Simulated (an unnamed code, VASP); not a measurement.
One calculation of C, two programs

```
C
1.0
    -2.46479    0.00000    0.00000
    -1.23240   -2.13457    0.00000
     0.00000    0.00000   20.80662
C
12
Direct
  0.66667 0.66667 0.41445
  0.00000 0.00000 0.08112
  0.33333 0.33333 0.74779
  0.66667 0.66667 0.25221
  0.00000 0.00000 0.91888
  0.33333 0.33333 0.58555
  0.66667 0.66667 0.58553
  0.00000 0.00000 0.25219
  0.33333 0.33333 0.91886
  0.66667 0.66667 0.08114
  0.00000 0.00000 0.74781
  0.33333 0.33333 0.41447
```

Alike in both runs: task single point; functional PBE; dispersion D3(BJ); k mesh 15 × 15 × 2; occupations gaussian, width 0.03 eV; no spin polarisation.

|  | VASP | unnamed code |
| --- | --- | --- |
| version | VASP 6.6.1 | unnamed code |
| potentials or method | VASP PAW PBE potentials, release 64 (C) | scalar-relativistic, plane waves, PAW |
| plane-wave cutoff (eV) | 520 | 520 |
| valence electrons in the cell | 48 | 48 |

The unnamed code gave:

- gap on the k mesh at the Fermi level (eV): 0.24
- least direct gap on the mesh (eV): 0.24
- pressure (GPa): 0.0
- traceless stress, the component that is largest in VASP (GPa): -0.10

Q: What did VASP give for the same quantities?

A: gap on the k mesh at the Fermi level (eV): 0.24; least direct gap on the mesh (eV): 0.24; pressure (GPa): 0.4; traceless stress, the component that is largest in VASP (GPa): -0.61.

Run times:

|  | VASP | unnamed code |
| --- | --- | --- |
| wall time | not given | 25 s |
| run on | 1 core | 2 threads |
| processor | Intel Xeon 8259CL | Arm Neoverse N1 |
| launch command | `mpirun -np 1 vasp_std > vasp.out` | `dft run input.yaml --threads 2 --pin off --max-ram 4096MiB --backend cpu --events-out ev --progress --plain --runs-dir out` |

Each run was timed once on a shared host, so it is rough. A run may also have computed things that aren't shown. The unnamed code was a development build. These times show the scale of the cost.
